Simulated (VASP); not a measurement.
GaSb3:

```xyz
4
Lattice="4.7000 0.0000 0.0000 0.0000 4.7000 0.0000 0.0000 0.0000 4.7000" Properties=species:S:1:pos:R:3 pbc="T T T"
Ga    0.0000    0.0000    0.0000
Sb    0.0000    2.3500    2.3500
Sb    2.3500    0.0000    2.3500
Sb    2.3500    2.3500    0.0000
```

- Program: VASP 6.6.1
- Task: relaxation of cell and atoms
- Functional: PBEsol
- Potentials or basis: VASP PAW PBE potentials, release 64 (Ga_d, Sb)
- Cutoff: 500 eV
- k mesh: 4 × 4 × 4
- Occupations: gaussian, width 0.02 eV
- Spin: no spin polarisation

At the start: pressure -2.0 GPa; volume 25.96 Å³/atom.

Question: How do energy, volume and symmetry change on relaxing?

Answer: Over 3 steps the energy falls by 5.5 meV/atom and the volume is 25.09 Å³/atom (-3.3 %); space group Pm-3m (No. 221, to 0.1 Å) before and after.

Step by step:
| step | energy change (eV) | largest force (eV/Å) | pressure (GPa) | volume (Å³) |
| --- | --- | --- | --- | --- |
| 1 | 0.0000 | 0.0000 | -1.97 | 103.82 |
| 2 | -0.0188 | 0.0000 | 0.80 | 99.11 |
| 3 | -0.0219 | 0.0000 | 0.00 | 100.36 |

Final structure:
```xyz
4
Lattice="4.6471 0.0000 0.0000 0.0000 4.6471 0.0000 0.0000 0.0000 4.6471" Properties=species:S:1:pos:R:3 pbc="T T T"
Ga    0.0000    0.0000    0.0000
Sb    0.0000    2.3236    2.3236
Sb    2.3236    0.0000    2.3236
Sb    2.3236    2.3236    0.0000
```

Caveat: the PAW data sets were made with another functional, which shifts forces and pressure a little.

The PBEsol cell relaxation behind this (4 atoms in its input) needed 36 s (wall time) on one MPI rank of Intel Xeon (Emerald Rapids). Command: `mpirun -np 1 vasp_std > vasp.out`. The host was shared with other jobs.
